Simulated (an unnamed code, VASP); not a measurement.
# CsPbCl3 in VASP and in the unnamed code

```
CELL_PARAMETERS angstrom
3.97321 2.17229 3.15777
-3.97321 2.17229 3.15777
0.00000 -4.70950 3.41584
ATOMIC_POSITIONS crystal
Cs 0.50000 0.50000 0.50000
Pb 0.00000 0.00000 0.00000
Cl 0.50000 0.00017 0.99983
Cl 0.00017 0.99983 0.50000
Cl 0.99983 0.50000 0.00017
```

Change from the starting cell: strain -0.0750 x Voigt [0, 0, 0, 1, 0, 0], atoms carried along.

Alike in both runs: task single point; functional PBEsol; k mesh 6 × 6 × 6; occupations gaussian, width 0.05 eV; no spin polarisation.

|  | VASP | unnamed code |
| --- | --- | --- |
| version | VASP 6.6.1 | unnamed code |
| potentials or method | VASP PAW PBE potentials, release 64 (Cs_sv, Pb_d, Cl) | scalar-relativistic, plane waves, PAW |
| plane-wave cutoff (eV) | 520 | 420 |
| valence electrons in the cell | 44 | 44 |

The unnamed code gave:

| Item | Value |
| --- | --- |
| gap on the k mesh at the Fermi level (eV) | 1.54 |
| least direct gap on the mesh (eV) | 1.54 |
| pressure (GPa) | 0.2 |
| traceless stress, the component that is largest in VASP (GPa) | 1.28 |

Question: Which values does VASP return?

Answer: gap on the k mesh at the Fermi level (eV): 1.55; least direct gap on the mesh (eV): 1.55; pressure (GPa): 0.1; traceless stress, the component that is largest in VASP (GPa): 1.28.

VASP's potentials were made for PBE, not for PBEsol.

Spin-orbit coupling is off throughout.

Run times:

- unnamed code: 72 s of wall time on 1 thread of an Intel Xeon at 2.5 GHz (Skylake/Cascade Lake), started by `dft run input.yaml --threads 1 --pin off --max-ram 2560MiB --backend cpu --events-out ev --progress --plain --runs-dir out`.

Each run was timed once on a shared host, so it is rough. A time includes anything else that the run computed. The unnamed code was a development build. These times show the scale of the cost.
